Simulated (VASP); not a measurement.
# Mg2GaO3 (P-3m1) in VASP: a series of runs

Mg2GaO3 is run at these levels: PBE; tasks: single point, relaxation of cell and atoms.

Everything below comes from runs of VASP 6.6.1. Logs are shortened: lines on timing, memory, paths and dates and some standing lists are left out, and cuts for length are marked.

**1. The cell of the first run**

The structure is trigonal, space group P-3m1 (No. 164). The conventional cell has a = 3.078 Å, b = 3.078 Å, c = 7.695 Å, α = 90.00°, β = 90.00°, γ = 120.00°. Within 2.8 Å of Mg (site symmetry 3m) lie 6 O at 2.14 to 2.15 Å. Ga (site symmetry -3m) has 6 O at 2.29 Å and 6 Ga at 3.08 Å and 6 Mg at 3.17 Å within 3.2 Å. Within 2.8 Å of O (site symmetry 3m) lie 3 Mg at 2.14 Å and 3 Ga at 2.29 Å. O (site symmetry -3m) has 6 Mg at 2.15 Å and 12 O at 2.99 to 3.08 Å within 3.1 Å.

**2. Single point, PBE, collinear spin, ferromagnetic start**

File INCAR:

```
ALGO = Normal ; EDIFF = 1E-7
ENCUT = 520 ; GGA = PE
ISIF = 2 ; ISMEAR = 0
ISPIN = 2 ; LASPH = T
LCHARG = F ; LORBIT = 11
LREAL = F ; LWAVE = F
MAGMOM = 0 0 0 0.55 0.55 1.44 ; NBANDS = 30
NELM = 150 ; PREC = Accurate
SIGMA = 0.1
```

File KPOINTS:

```
k-points
0
Gamma
  6 6 4
```

File POSCAR:

```
Mg2GaO3
1.0
    3.0778445330      0.0000000000      0.0000000000
   -1.5389222665      2.6654915545      0.0000000000
    0.0000000000      0.0000000000      7.6954856929
Mg Ga O
2 1 3
Direct
    0.3333333333      0.6666666667      0.3415981708
    0.6666666667      0.3333333333      0.6584018292
    0.0000000000      0.0000000000      0.0000000000
    0.3333333333      0.6666666667      0.8131062848
    0.6666666667      0.3333333333      0.1868937152
    0.0000000000      0.0000000000      0.5000000000
```

Potentials or basis: VASP PAW PBE potentials, release 64 (Mg, Ga_d, O).

On the command line:

```sh
$ cat potpaw_PBE.64/Mg/POTCAR potpaw_PBE.64/Ga_d/POTCAR potpaw_PBE.64/O/POTCAR > POTCAR
$ mpirun -np 1 vasp_std > vasp.out
```

OUTCAR:

```text
EDIFF = 1E-7
   ENCUT = 520
   GGA = PE
   ISIF = 2
   ISMEAR = 0
   ISPIN = 2
   LASPH = T
   LORBIT = 11
   LREAL = F
   NELM = 150
   PREC = Accurate

 ion  position               nearest neighbor table
   1  0.333  0.667  0.342-   5 2.14   5 2.14   5 2.14   6 2.15   6 2.15   6 2.15   2 3.02   2 3.02
                             2 3.02   3 3.17   3 3.17   3 3.17
   2  0.667  0.333  0.658-   4 2.14   4 2.14   4 2.14   6 2.15   6 2.15   6 2.15   1 3.02   1 3.02
                             1 3.02   3 3.17   3 3.17   3 3.17
   3  0.000  0.000  0.000-   4 2.29   5 2.29   5 2.29   4 2.29   5 2.29   4 2.29   1 3.17   2 3.17
                             1 3.17   2 3.17   2 3.17   1 3.17
   4  0.333  0.667  0.813-   2 2.14   2 2.14   2 2.14   3 2.29   3 2.29   3 2.29
   5  0.667  0.333  0.187-   1 2.14   1 2.14   1 2.14   3 2.29   3 2.29   3 2.29
   6  0.000  0.000  0.500-   1 2.15   2 2.15   2 2.15   1 2.15   2 2.15   1 2.15

  LATTYP: Found a hexagonal cell.
 ALAT       =     3.0778445330
 C/A-ratio  =     2.5002840821

  Lattice vectors:

 A1 = (   3.0778445330,   0.0000000000,   0.0000000000)
 A2 = (  -1.5389222665,   2.6654915545,   0.0000000000)
 A3 = (   0.0000000000,   0.0000000000,   7.6954856929)

Analysis of symmetry for initial positions (statically):
=====================================================================
 Subroutine PRICEL returns:
 Original cell was already a primitive cell.

 Routine SETGRP: Setting up the symmetry group for a
 hexagonal supercell.

 Subroutine GETGRP returns: Found 12 space group operations
 (whereof 12 operations were pure point group operations)
 out of a pool of 24 trial point group operations.

The static configuration has the point symmetry D_3d.

Analysis of symmetry for dynamics (positions and initial velocities):
=====================================================================
 Subroutine PRICEL returns:
 Original cell was already a primitive cell.

 Routine SETGRP: Setting up the symmetry group for a
 hexagonal supercell.

 Subroutine GETGRP returns: Found 12 space group operations
 (whereof 12 operations were pure point group operations)
 out of a pool of 24 trial point group operations.

The dynamic configuration has the point symmetry D_3d.

Analysis of structural, dynamic, and magnetic symmetry:
=====================================================================
 Subroutine PRICEL returns:
 Original cell was already a primitive cell.

 Routine SETGRP: Setting up the symmetry group for a
 hexagonal supercell.

 Subroutine GETGRP returns: Found 12 space group operations
 (whereof 12 operations were pure point group operations)
 out of a pool of 24 trial point group operations.

The overall configuration has the point symmetry D_3d.

 Subroutine INISYM returns: Found 12 space group operations
 (whereof 12 operations are pure point group operations),
 and found     1 'primitive' translations

----------------------------------------------------------------------------------------

                                     Primitive cell

  volume of cell :      63.1335

  direct lattice vectors                    reciprocal lattice vectors
     3.077844533  0.000000000  0.000000000     0.324902700  0.187582662  0.000000000
    -1.538922266  2.665491554  0.000000000     0.000000000  0.375165323  0.000000000
     0.000000000  0.000000000  7.695485693     0.000000000  0.000000000  0.129946314

  length of vectors
     3.077844533  3.077844533  7.695485693     0.375165323  0.375165323  0.129946314

  position of ions in fractional coordinates (direct lattice)
     0.333333333  0.666666667  0.341598171
     0.666666667  0.333333333  0.658401829
     0.000000000  0.000000000  0.000000000
     0.333333333  0.666666667  0.813106285
     0.666666667  0.333333333  0.186893715
     0.000000000  0.000000000  0.500000000

  ion indices of the primitive-cell ions
   primitive index   ion index
                 1           1
                 2           2
                 3           3
                 4           4
[... 34 lines left out ...]
  0.500000  0.000000  0.000000      3.000000
  0.166667  0.166667  0.000000      6.000000
  0.333333  0.166667  0.000000     12.000000
[... 16 lines left out ...]
  0.333333  0.166667  0.500000     12.000000
  0.333333  0.333333  0.500000      2.000000
   k-points           NKPTS =     24   k-points in BZ     NKDIM =     24   number of bands    NBANDS=     30
   number of dos      NEDOS =    301   number of ions     NIONS =      6
   total plane-waves  NPLWV =  34560
   dimension x,y,z NGX =    24 NGY =   24 NGZ =   60
   dimension x,y,z NGXF=    48 NGYF=   48 NGZF=  120
   ions per type =               2   1   3
   NGX,Y,Z   is equivalent  to a cutoff of  12.96, 12.96, 12.96 a.u.
   NGXF,Y,Z  is equivalent  to a cutoff of  25.93, 25.93, 25.92 a.u.
 SYSTEM =  unknown system
   PREC   = accura    normal or accurate (medium, high low for compatibility)
   ISTART =      0    job   : 0-new  1-cont  2-samecut
   ICHARG =      2    charge: 1-file 2-atom 10-const
   ISPIN  =      2    spin polarized calculation?
   LNONCOLLINEAR =      F non collinear calculations
   LSORBIT =      F    spin-orbit coupling
   LASPH  =      T    aspherical Exc in radial PAW
   ENCUT  =  520.0 eV  38.22 Ry    6.18 a.u.   5.72  5.72 14.31*2*pi/ulx,y,z
   NELM   =    150;   NELMIN=  2; NELMDL= -5     # of ELM steps
   EDIFF  = 0.1E-06   stopping-criterion for ELM
   LREAL  =      F    real-space projection
   EDIFFG = 0.1E-05   stopping-criterion for IOM
   NSW    =      0    number of steps for IOM
   IBRION =     -1    ionic relax: 0-MD 1-quasi-New 2-CG
   NFREE  =      0    steps in history (QN), initial steepest desc. (CG)
   ISIF   =      2    stress and relaxation
   ISYM   =      2    0-nonsym 1-usesym 2-fastsym
   POTIM  = 0.5000    time-step for ionic-motion
   TEBEG  =    0.0;   TEEND  =   0.0 temperature during run
   PSTRESS=    0.0 pullay stress
   NELECT =      35.0000    total number of electrons
   NUPDOWN=      -1.0000    fix difference up-down
   EMIN   =  10.00;   EMAX   =-10.00  energy-range for DOS
   EFERMI =   0.00;   METHOD = LEGACY
   ISMEAR =     0;   SIGMA  =   0.10  broadening in eV -4-tet -1-fermi 0-gaus
   EFERMI_NEDOS =   21; number of points for ismear=-14 and -15
   IALGO  =     38    algorithm
   IMIX   =      4    mixing-type and parameters
     AMIX     =   0.40;   BMIX     =  1.00
     AMIX_MAG =   1.60;   BMIX_MAG =  1.00
  volume/ion in A,a.u.               =      10.52        71.01
  Fermi-wavevector in a.u.,A,eV,Ry     =   1.344861  2.541419 24.608204  1.808652
  Thomas-Fermi vector in A             =   2.472821
   LORBIT       =     11    0 simple, 1 ext, 2 COOP (PROOUT), +10 PAW based schemes
   GGA     = PE    functional components
   LHFCALC =     F    Hartree Fock is set to
   AEXX    =    0.0000 exact exchange contribution
   IVDW    =     0    specifies the selected vdW correction
   LEPSILON=     F    determine dielectric tensor
   LRPA    =     F    only Hartree local field effects (RPA)
 spin polarized calculation
 Gauss-broadening in eV      SIGMA  =   0.10
  energy-cutoff  :      520.00
  volume of cell :       63.13
 maximum number of plane-waves:      1716
 NGX is ok and might be reduce to    24

 number of electron      34.9999994 magnetization       0.0030920

 number of electron      34.9999994 magnetization      -0.0009463

 Free energy of the ion-electron system (eV)
  ---------------------------------------------------
  ext. energy  EPLUGINS =         0.00000000
  ---------------------------------------------------
  free energy    TOTEN  =       -32.83762428 eV

  energy without entropy =      -32.82142837  energy(sigma->0) =      -32.82952633

 E-fermi :   6.4151     XC(G=0): -11.1638

 val. band max:        6.3890516222   @ k =   0.1667   0.1667   0.0000
 cond. band min:       6.4307472018   @ k =   0.3333   0.0000   0.2500
 fundamental gap:      0.0416955796
 Fermi energy:         6.4151185111

 spin component 1

 k-point     1 :       0.0000    0.0000    0.0000
  band No.  band energies     occupation
      1     -13.9482      1.00000
      2     -13.3078      1.00000
      3     -12.9180      1.00000
      4      -9.4014      1.00000
      5      -9.3927      1.00000
      6      -9.3927      1.00000
[... 757 lines left out ...]
     28      17.8887      0.00000
     29      17.8887      0.00000
 Fermi energy:         6.4151185111

 spin component 2

 k-point     1 :       0.0000    0.0000    0.0000
  band No.  band energies     occupation
      1     -13.9485      1.00000
      2     -13.3082      1.00000
      3     -12.9181      1.00000
      4      -9.4016      1.00000
      5      -9.3928      1.00000
      6      -9.3928      1.00000
[... 757 lines left out ...]
     28      17.8886      0.00000
     29      17.8886      0.00000
 [bands above 29 left out]

------------------------ aborting loop because EDIFF is reached ----------------------------------------

  FORCE on cell =-STRESS in cart. coord.  units (eV):
  Direction    XX          YY          ZZ          XY          YZ          ZX
  --------------------------------------------------------------------------------------
  -------------------------------------------------------------------------------------
  Total       -0.1646854     -0.1646854     -0.0468499     -0.0000000      0.0000000      0.0000000
  in kB       -4.1793204     -4.1793204     -1.1889382     -0.0000000      0.0000000      0.0000000
  external PRESSURE =      -3.1825263 kB  Pullay stress =       0.0000000 kB

 VOLUME and BASIS-vectors are now :
 -----------------------------------------------------------------------------
  energy-cutoff  :      520.00
  volume of cell :       63.13
      direct lattice vectors                 reciprocal lattice vectors
     3.077844533  0.000000000  0.000000000     0.324902700  0.187582662  0.000000000
    -1.538922266  2.665491554  0.000000000     0.000000000  0.375165323  0.000000000
     0.000000000  0.000000000  7.695485693     0.000000000  0.000000000  0.129946314

 POSITION                                       TOTAL-FORCE (eV/Angst)
 -----------------------------------------------------------------------------------
     -0.00000      1.77699      2.62876         0.000000     -0.000000      0.002135
      1.53892      0.88850      5.06672         0.000000      0.000000     -0.002135
      0.00000      0.00000      0.00000         0.000000     -0.000000      0.000000
     -0.00000      1.77699      6.25725        -0.000000     -0.000000     -0.041664
      1.53892      0.88850      1.43824        -0.000000      0.000000      0.041664
      0.00000      0.00000      3.84774         0.000000     -0.000000      0.000000
 -----------------------------------------------------------------------------------
    total drift:                               -0.000000      0.000000     -0.000000

  FREE ENERGIE OF THE ION-ELECTRON SYSTEM (eV)
  ---------------------------------------------------
  free  energy   TOTEN  =       -32.8376242789 eV

  energy  without entropy=      -32.8214283711  energy(sigma->0) =      -32.82952633

 total charge

# of ion       s       p       d       tot
------------------------------------------
    1        0.142   0.158   0.067   0.367
    2        0.142   0.158   0.067   0.367
    3        0.926   0.430  10.043  11.399
    4        1.577   3.427   0.000   5.005
    5        1.577   3.427   0.000   5.005
    6        1.543   3.520   0.000   5.063
--------------------------------------------------
tot          5.909  11.120  10.176  27.205

 magnetization (x)

# of ion       s       p       d       tot
------------------------------------------
    1       -0.000  -0.000  -0.000  -0.000
    2       -0.000  -0.000  -0.000  -0.000
    3       -0.000  -0.000  -0.000  -0.000
    4       -0.000  -0.000   0.000  -0.000
    5       -0.000  -0.000   0.000  -0.000
    6        0.000  -0.000   0.000  -0.000
--------------------------------------------------
tot         -0.000  -0.000  -0.000  -0.001
```

Run time: 2.8 min. Hardware: 1 thread of Intel Xeon 6975P-C (Granite Rapids), shared host; peak memory 0.24 GiB.

Results:

```yaml
Free_energy: -32.8376 eV
Pressure: -0.3 GPa
Largest_force: 0.042 eV/Å
Net_moment: 0.00 μB per cell
Valence_electrons_inside_the_program's_atomic_spheres: Mg 0.37; Ga 11.40; O 5.00, 5.06 (each value once)
```

Forces on the atoms (eV/Å):
```
Mg   0.000  0.000  0.002
Mg   0.000  0.000 -0.002
Ga   0.000  0.000  0.000
O    0.000  0.000 -0.042
O    0.000  0.000  0.042
O    0.000  0.000  0.000
```

Caveat: the k points lie up to 0.39 Å⁻¹ apart.

(Continued in part 2 of 2.)
